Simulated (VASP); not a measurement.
The system is Be3Cd2O3.

```
Be Cd O
1.0
     2.76100    0.00000    0.00000
    -1.38050    2.39109    0.00000
     0.00000    0.00000   17.69199
Be Cd O
3 2 3
Direct
  0.33333 0.66667 0.43484
  0.66667 0.33333 0.56534
  0.33333 0.66667 0.99996
  0.00000 0.00000 0.21192
  0.00000 0.00000 0.78790
  0.66667 0.33333 0.43168
  0.33333 0.66667 0.56847
  0.66667 0.33333 0.99989
```

```yaml
Program: VASP 6.6.1
Task: relaxation of cell and atoms
Functional: PBE
Potentials_or_basis: VASP PAW PBE potentials, release 64 (Be, Cd, O)
Cutoff: 600 eV
k_mesh: 12 × 12 × 2
Occupations: gaussian, width 0.1 eV
Spin: no spin polarisation
```

At the start: pressure -0.8 GPa; volume 14.60 Å³/atom.

Q: Where does the relaxation end?

A: Over 15 steps the energy falls by 3.8 meV/atom and the volume is 15.87 Å³/atom (+8.7 %); space group P3m1 (No. 156, to 0.1 Å) before and after.

Step by step:
| step | energy change (eV) | largest force (eV/Å) | pressure (GPa) | volume (Å³) |
| --- | --- | --- | --- | --- |
| 1 | 0.0000 | 0.0377 | -0.84 | 116.80 |
| 2 | -0.0037 | 0.0290 | 0.99 | 115.51 |
| 3 | -0.0054 | 0.0265 | 0.32 | 115.97 |
| 4 | -0.0069 | 0.0201 | 0.31 | 116.29 |
| 5 | -0.0112 | 0.0229 | 0.28 | 117.28 |
| 6 | -0.0177 | 0.0807 | 0.25 | 119.25 |
| 7 | -0.0231 | 0.2116 | 0.27 | 123.17 |
| 8 | -0.0248 | 0.1813 | 0.19 | 123.64 |
| 9 | -0.0284 | 0.0910 | -0.02 | 125.04 |
| 10 | -0.0291 | 0.0921 | -0.41 | 127.86 |
| 11 | -0.0298 | 0.0264 | -0.25 | 126.68 |
| 12 | -0.0303 | 0.0346 | -0.03 | 126.80 |
| 13 | -0.0303 | 0.0369 | 0.03 | 126.84 |
| 14 | -0.0304 | 0.0204 | 0.04 | 126.89 |
| 15 | -0.0305 | 0.0038 | 0.06 | 126.94 |

Final structure:
```yaml
crystal:
  lattice:
    - [2.74235, 0.00000, 0.00000]
    - [-1.37117, 2.37494, 0.00000]
    - [0.00000, 0.00000, 19.49084]
  atoms:
    - { symbol: Be, position: [0.33333, 0.66667, 0.43338] }
    - { symbol: Be, position: [0.66667, 0.33333, 0.56676] }
    - { symbol: Be, position: [0.33333, 0.66667, 0.99994] }
    - { symbol: Cd, position: [0.00000, 0.00000, 0.21323] }
    - { symbol: Cd, position: [0.00000, 0.00000, 0.78665] }
    - { symbol: O, position: [0.66667, 0.33333, 0.43193] }
    - { symbol: O, position: [0.33333, 0.66667, 0.56820] }
    - { symbol: O, position: [0.66667, 0.33333, 0.99991] }
```

Time and hardware: the PBE cell relaxation behind this (8 atoms in its input) took 33 min (wall time) on one MPI rank of virtual AMD Turin. Command: `mpirun -np 1 vasp_std > vasp.out`. The host was shared with other jobs.
